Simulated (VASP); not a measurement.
# YIn (P1) in VASP: relaxation of the atoms with LDA

Aim: the relaxation of the atoms of YIn with LDA.

Everything below comes from runs of VASP 6.6.1. Logs are shortened: lines on timing, memory, paths and dates and some standing lists are left out, and cuts for length are marked.

## 1. The cell of the first run

The typed cell holds 2 atoms: a = 3.759 Å, b = 3.759 Å, c = 3.759 Å, α = 90.00°, β = 90.00°, γ = 90.00°.

## 2. Relaxation of the atoms, LDA

File INCAR:

```
SYSTEM = YIn
ALGO = Normal
EDIFF = 1E-7
EDIFFG = -0.01
ENCUT = 450
GGA_COMPAT = .FALSE.
IBRION = 2
ISIF = 2
ISMEAR = -1
LASPH = .TRUE.
LCHARG = .FALSE.
LREAL = .FALSE.
LWAVE = .FALSE.
NELM = 120
NELMIN = 4
NSW = 100
PREC = Accurate
SIGMA = 0.05
```

File KPOINTS:

```
k-points
0
G
  6 6 6
  0 0 0
```

File POSCAR:

```
YIn
1.0
    3.7594189000      0.0000000000      0.0000000000
    0.0000000000      3.7594189000      0.0000000000
    0.0000000000      0.0000000000      3.7594189000
Y In
1 1
Direct
    0.5374815600      0.5284558900      0.5206573100
   -0.0292468100      0.0022174700      0.0222851200
```

Potentials or basis: VASP PAW LDA potentials, release 64 (Y_sv, In_d).

Command:

```sh
> cat potpaw_LDA.64/Y_sv/POTCAR potpaw_LDA.64/In_d/POTCAR > POTCAR
> mpirun -np 1 vasp_std > vasp.out
```

OUTCAR:

```text
SYSTEM = YIn
   EDIFF = 1E-7
   EDIFFG = -0.01
   ENCUT = 450
   IBRION = 2
   ISIF = 2
   ISMEAR = -1
   LASPH = .TRUE.
   LREAL = .FALSE.
   NELM = 120
   NELMIN = 4
   NSW = 100
   PREC = Accurate

 ion  position               nearest neighbor table
   1  0.537  0.528  0.521-   2 3.06   2 3.06   2 3.17   2 3.18   2 3.35   2 3.36   2 3.46   2 3.47

   2  0.971  0.002  0.022-   1 3.06   1 3.06   1 3.17   1 3.18   1 3.35   1 3.36   1 3.46   1 3.47

  LATTYP: Found a simple cubic cell.
 ALAT       =     3.7594189000

  Lattice vectors:

 A1 = (   3.7594189000,   0.0000000000,   0.0000000000)
 A2 = (   0.0000000000,   3.7594189000,   0.0000000000)
 A3 = (   0.0000000000,   0.0000000000,   3.7594189000)

Analysis of symmetry for initial positions (statically):
=====================================================================
 Subroutine PRICEL returns:
 Original cell was already a primitive cell.

 Routine SETGRP: Setting up the symmetry group for a
 simple cubic supercell.

 Subroutine GETGRP returns: Found  1 space group operations
 (whereof  1 operations were pure point group operations)
 out of a pool of 48 trial point group operations.

The static configuration has the point symmetry C_1 .

Analysis of symmetry for dynamics (positions and initial velocities):
=====================================================================
 Subroutine PRICEL returns:
 Original cell was already a primitive cell.

 Routine SETGRP: Setting up the symmetry group for a
 simple cubic supercell.

 Subroutine GETGRP returns: Found  1 space group operations
 (whereof  1 operations were pure point group operations)
 out of a pool of 48 trial point group operations.

The dynamic configuration has the point symmetry C_1 .

 Subroutine INISYM returns: Found  1 space group operations
 (whereof  1 operations are pure point group operations),
 and found     1 'primitive' translations

----------------------------------------------------------------------------------------

                                     Primitive cell

  volume of cell :      53.1327

  direct lattice vectors                    reciprocal lattice vectors
     3.759418900  0.000000000  0.000000000     0.265998556  0.000000000  0.000000000
     0.000000000  3.759418900  0.000000000     0.000000000  0.265998556  0.000000000
     0.000000000  0.000000000  3.759418900     0.000000000  0.000000000  0.265998556

  length of vectors
     3.759418900  3.759418900  3.759418900     0.265998556  0.265998556  0.265998556

  position of ions in fractional coordinates (direct lattice)
     0.537481560  0.528455890  0.520657310
     0.970753190  0.002217470  0.022285120

  ion indices of the primitive-cell ions
   primitive index   ion index
                 1           1
                 2           2

----------------------------------------------------------------------------------------

 KPOINTS: k-points

Automatic generation of k-mesh.
 Grid dimensions read from file:
 generate k-points for:    6    6    6

 Generating k-lattice:

  Cartesian coordinates                     Fractional coordinates (reciprocal lattice)
     0.044333093  0.000000000  0.000000000     0.166666667  0.000000000  0.000000000
     0.000000000  0.044333093  0.000000000     0.000000000  0.166666667  0.000000000
     0.000000000  0.000000000  0.044333093     0.000000000  0.000000000  0.166666667

  Length of vectors
     0.044333093  0.044333093  0.044333093

  Shift w.r.t. Gamma in fractional coordinates (k-lattice)
     0.000000000  0.000000000  0.000000000

 Subroutine IBZKPT returns following result:
 ===========================================

 Found    112 irreducible k-points:

 Following reciprocal coordinates:
            Coordinates               Weight
  0.000000  0.000000  0.000000      1.000000
  0.166667  0.000000  0.000000      2.000000
  0.000000  0.166667  0.000000      2.000000
  0.000000  0.000000  0.166667      2.000000
  0.333333  0.000000  0.000000      2.000000
  0.000000  0.333333  0.000000      2.000000
[... 16 lines left out ...]
  0.000000 -0.333333  0.166667      2.000000
 -0.166667  0.000000  0.333333      2.000000
 [... further k-points ...]
   k-points           NKPTS =    112   k-points in BZ     NKDIM =    112   number of bands    NBANDS=     16
   number of dos      NEDOS =    301   number of ions     NIONS =      2
   total plane-waves  NPLWV =  21952
   dimension x,y,z NGX =    28 NGY =   28 NGZ =   28
   dimension x,y,z NGXF=    56 NGYF=   56 NGZF=   56
   ions per type =               1   1
   NGX,Y,Z   is equivalent  to a cutoff of  12.38, 12.38, 12.38 a.u.
   NGXF,Y,Z  is equivalent  to a cutoff of  24.76, 24.76, 24.76 a.u.
 SYSTEM =  YIn
   PREC   = accura    normal or accurate (medium, high low for compatibility)
   ISTART =      0    job   : 0-new  1-cont  2-samecut
   ICHARG =      2    charge: 1-file 2-atom 10-const
   ISPIN  =      1    spin polarized calculation?
   LNONCOLLINEAR =      F non collinear calculations
   LSORBIT =      F    spin-orbit coupling
   LASPH  =      T    aspherical Exc in radial PAW
   ENCUT  =  450.0 eV  33.07 Ry    5.75 a.u.   6.50  6.50  6.50*2*pi/ulx,y,z
   NELM   =    120;   NELMIN=  4; NELMDL= -5     # of ELM steps
   EDIFF  = 0.1E-06   stopping-criterion for ELM
   LREAL  =      F    real-space projection
   EDIFFG = -.1E-01   stopping-criterion for IOM
   NSW    =    100    number of steps for IOM
   IBRION =      2    ionic relax: 0-MD 1-quasi-New 2-CG
   NFREE  =      1    steps in history (QN), initial steepest desc. (CG)
   ISIF   =      2    stress and relaxation
   ISYM   =      2    0-nonsym 1-usesym 2-fastsym
   POTIM  = 0.5000    time-step for ionic-motion
   TEBEG  =    0.0;   TEEND  =   0.0 temperature during run
   PSTRESS=    0.0 pullay stress
   NELECT =      24.0000    total number of electrons
   NUPDOWN=      -1.0000    fix difference up-down
   EMIN   =  10.00;   EMAX   =-10.00  energy-range for DOS
   EFERMI =   0.00;   METHOD = LEGACY
   ISMEAR =    -1;   SIGMA  =   0.05  broadening in eV -4-tet -1-fermi 0-gaus
   EFERMI_NEDOS =   21; number of points for ismear=-14 and -15
   IALGO  =     38    algorithm
   IMIX   =      4    mixing-type and parameters
     AMIX     =   0.40;   BMIX     =  1.00
     AMIX_MAG =   1.60;   BMIX_MAG =  1.00
  volume/ion in A,a.u.               =      26.57       179.28
  Fermi-wavevector in a.u.,A,eV,Ry     =   1.256101  2.373687 21.467129  1.577789
  Thomas-Fermi vector in A             =   2.389825
   LORBIT       =      0    0 simple, 1 ext, 2 COOP (PROOUT), +10 PAW based schemes
   GGA     = CA    functional components
   LHFCALC =     F    Hartree Fock is set to
   AEXX    =    0.0000 exact exchange contribution
   IVDW    =     0    specifies the selected vdW correction
   LEPSILON=     F    determine dielectric tensor
   LRPA    =     F    only Hartree local field effects (RPA)
 conjugate gradient relaxation of ions
 non-spin polarized calculation
  energy-cutoff  :      450.00
  volume of cell :       53.13
 maximum number of plane-waves:      1189
 NGX is ok and might be reduce to    28
   NGX = 13   NGY = 13   NGZ = 13

--------------------------------------- Ionic step        1  -------------------------------------------

 number of electron      24.0000002 magnetization

 Free energy of the ion-electron system (eV)
  ---------------------------------------------------
  ext. energy  EPLUGINS =         0.00000000
  ---------------------------------------------------
  free energy    TOTEN  =       -11.18264542 eV

  energy without entropy =      -11.17492634  energy(sigma->0) =      -11.17878588

------------------------ aborting loop because EDIFF is reached ----------------------------------------

  FORCE on cell =-STRESS in cart. coord.  units (eV):
  Direction    XX          YY          ZZ          XY          YZ          ZX
  --------------------------------------------------------------------------------------
  -------------------------------------------------------------------------------------
  Total       -1.3720185     -1.1296434     -1.0843728      0.2362344     -0.0067836     -0.0150730
  in kB      -41.3721781    -34.0635397    -32.6984415      7.1234698     -0.2045541     -0.4545142
  external PRESSURE =     -36.0447198 kB  Pullay stress =       0.0000000 kB
[... 165 lines left out ...]
  energy  without entropy=      -11.2646046372  energy(sigma->0) =      -11.26946115

--------------------------------------- Ionic step        6  -------------------------------------------

 number of electron      24.0000002 magnetization

 Free energy of the ion-electron system (eV)
  ---------------------------------------------------
  ext. energy  EPLUGINS =         0.00000000
  ---------------------------------------------------
  free energy    TOTEN  =       -11.27435112 eV

  energy without entropy =      -11.26463734  energy(sigma->0) =      -11.26949423

 E-fermi :   5.7780     XC(G=0): -10.5003

 val. band max:        5.7470339780   @ k =   0.0000   0.3333   0.0000
 cond. band min:       5.8038972088   @ k =   0.0000   0.5000   0.1667
 fundamental gap:      0.0568632308
 Fermi energy:         5.7780019112

 k-point     1 :       0.0000    0.0000    0.0000
  band No.  band energies     occupation
      1     -36.9791      2.00000
      2     -17.0196      2.00000
      3     -17.0196      2.00000
      4     -17.0196      2.00000
      5      -8.6135      2.00000
      6      -8.6135      2.00000
[... 8 lines left out ...]
     15       8.6997      0.00000
     16       9.1665      0.00000
[... 420 lines left out ...]
  band No.  band energies     occupation
      1     -36.9663      2.00000
      2     -17.1785      2.00000
      3     -17.0601      2.00000
      4     -17.0028      2.00000
      5      -8.5820      2.00000
      6      -8.5586      2.00000
[... 8 lines left out ...]
     15       8.7124      0.00000
     16       9.3610      0.00000

 [... further k-points ...]

------------------------ aborting loop because EDIFF is reached ----------------------------------------

  FORCE on cell =-STRESS in cart. coord.  units (eV):
  Direction    XX          YY          ZZ          XY          YZ          ZX
  --------------------------------------------------------------------------------------
  -------------------------------------------------------------------------------------
  Total       -1.5509846     -1.5514042     -1.5510945      0.0000768      0.0000465     -0.0000534
  in kB      -46.7687651    -46.7814173    -46.7720780      0.0023163      0.0014024     -0.0016098
  external PRESSURE =     -46.7740868 kB  Pullay stress =       0.0000000 kB
[... 17 lines left out ...]
  FREE ENERGIE OF THE ION-ELECTRON SYSTEM (eV)
  ---------------------------------------------------
  free  energy   TOTEN  =       -11.2743511167 eV

  energy  without entropy=      -11.2646373398  energy(sigma->0) =      -11.26949423

 reached required accuracy - stopping structural energy minimisation
```

Run time: 5.2 min. Hardware: 1 thread of Oxide Virtual Turin-like, shared host; peak memory 0.19 GiB.

Results:

| Quantity | Value |
| --- | --- |
| Free energy | -11.2744 eV |
| Energy gained by relaxing | 45.9 meV/atom |
| Ionic steps | 6 |
| Pressure after relaxing | -4.7 GPa |
| Band gap on the k mesh | zero (bands 12 and 13 overlap by 2.59 eV) |

Step by step:
| step | energy change (eV) | largest force (eV/Å) | pressure (GPa) |
| --- | --- | --- | --- |
| 1 | 0.0000 | 0.7107 | -3.60 |
| 2 | -0.0417 | 0.5099 | -4.08 |
| 3 | -0.0916 | 0.0230 | -4.67 |
| 4 | -0.0916 | 0.0202 | -4.68 |
| 5 | -0.0917 | 0.0126 | -4.67 |
| 6 | -0.0917 | 0.0012 | -4.68 |

Final structure:
```
Y In
1.0
     3.75942    0.00000    0.00000
     0.00000    3.75942    0.00000
     0.00000    0.00000    3.75942
Y In
1 1
Direct
  0.50418 0.51535 0.52146
  0.00405 0.01533 0.02148
```

Levels at points of the mesh, in eV from the Fermi level:
```tsv
k point	band 8	band 9	band 10	band 11	band 12	band 13	band 14	band 15	band 16
(0.00, 0.00, 0.00)	-14.30	-14.30	-8.07	-0.34	-0.34	2.92	2.92	2.92	3.39
(0.50, 0.00, 0.00)	-14.30	-14.26	-5.76	-4.10	0.09	0.58	0.58	3.43	4.47
(0.00, 0.50, 0.00)	-14.30	-14.26	-5.76	-4.10	0.09	0.58	0.58	3.43	4.47
(0.00, 0.00, 0.50)	-14.30	-14.26	-5.76	-4.10	0.09	0.58	0.58	3.43	4.47
(0.50, 0.50, 0.00)	-14.32	-14.18	-5.29	-1.45	-1.45	-0.42	2.10	2.10	4.59
(0.00, 0.50, 0.50)	-14.32	-14.18	-5.29	-1.45	-1.45	-0.42	2.10	2.10	4.60
(0.50, 0.00, 0.50)	-14.32	-14.18	-5.29	-1.45	-1.45	-0.42	2.10	2.10	4.59
(0.50, 0.50, 0.50)	-14.18	-14.18	-2.69	-2.50	-2.50	-2.50	3.78	3.78	3.78
```

Caveat: spin-orbit coupling is left out, which moves the levels of the heavy elements.

The gap in the log of VASP goes by the Fermi energy; the results here count the filled bands.